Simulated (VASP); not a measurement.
A run of VASP 6.6.1 is set up as follows.

File INCAR:

```
PREC     = Accurate       # precision mode
ENCUT    = 520            # plane-wave cutoff, eV
EDIFF    = 1E-6           # SCF threshold, eV
ISMEAR   = -1             # smearing method
SIGMA    = 0.05           # smearing width, eV
LREAL    = Auto         
LASPH    = T              # aspherical terms in the spheres
NELM     = 150            # most SCF steps
ALGO     = Normal         # electronic algorithm
ISIF     = 2              # what is computed and relaxed
LWAVE    = F              # write WAVECAR
LCHARG   = F              # write CHGCAR
ISPIN    = 2              # spin polarisation
MAGMOM   = 0 0 0 0 0 0 0 0 0 0 0 0 0 0 0 0 1 # initial moments
LORBIT   = 11             # projections on sites
GGA      = PS             # functional
NBANDS   = 53             # bands
```

The input KPOINTS:

```
regular mesh
0
Gamma
  2 2 2
```

Contents of POSCAR:

```
Si16O
1.0
    0.0000000000      5.4300000000      5.4300000000
    5.4300000000      0.0000000000      5.4300000000
    5.4300000000      5.4300000000      0.0000000000
Si O
16 1
Direct
    0.0473941068     -0.0381307551      0.0899539595
    0.1462338858      0.1738213628      0.1485543278
   -0.0704235727      0.0246224678      0.5526703499
    0.0476795580      0.1432965009      0.7091344383
    0.0483149171      0.5351657459      0.0125322284
    0.2285727440      0.5631767956      0.1849815838
   -0.0102117864      0.5184438306      0.5223480663
    0.0981215470      0.6650460405      0.6405524862
    0.5081399632     -0.0338489871      0.0667219153
    0.5838121547      0.1264825046      0.2067587477
    0.4012154696      0.0409760589      0.5601473297
    0.5756813996      0.1162707182      0.6918139963
    0.6482688766      0.4689686924     -0.0411786372
    0.6716298343      0.6074861878      0.1603222836
    0.4730570902      0.5124493554      0.5193186004
    0.6083149171      0.6389410681      0.6271546961
    0.7978084715      0.9802578269      0.2636832413
```

Potentials or basis: VASP PAW PBE potentials, release 64 (Si, O).

Launch:

```bash
$ cat potpaw_PBE.64/Si/POTCAR potpaw_PBE.64/O/POTCAR > POTCAR
$ mpirun -np 1 vasp_std > vasp.out
```

(1) Predict the band gap on the k mesh.

(2) Predict the net moment.

Answers

(1) 0.03 eV.

(2) 0.00 μB per cell.

Caveat: the k points lie up to 0.50 Å⁻¹ apart; the smearing spreads over this small gap; the atoms stand as in a frame of molecular dynamics.

The PBEsol single point behind this (17 atoms in its input) took 17 min of wall time on one MPI rank of Intel Xeon 8259CL. The host was shared with other jobs.
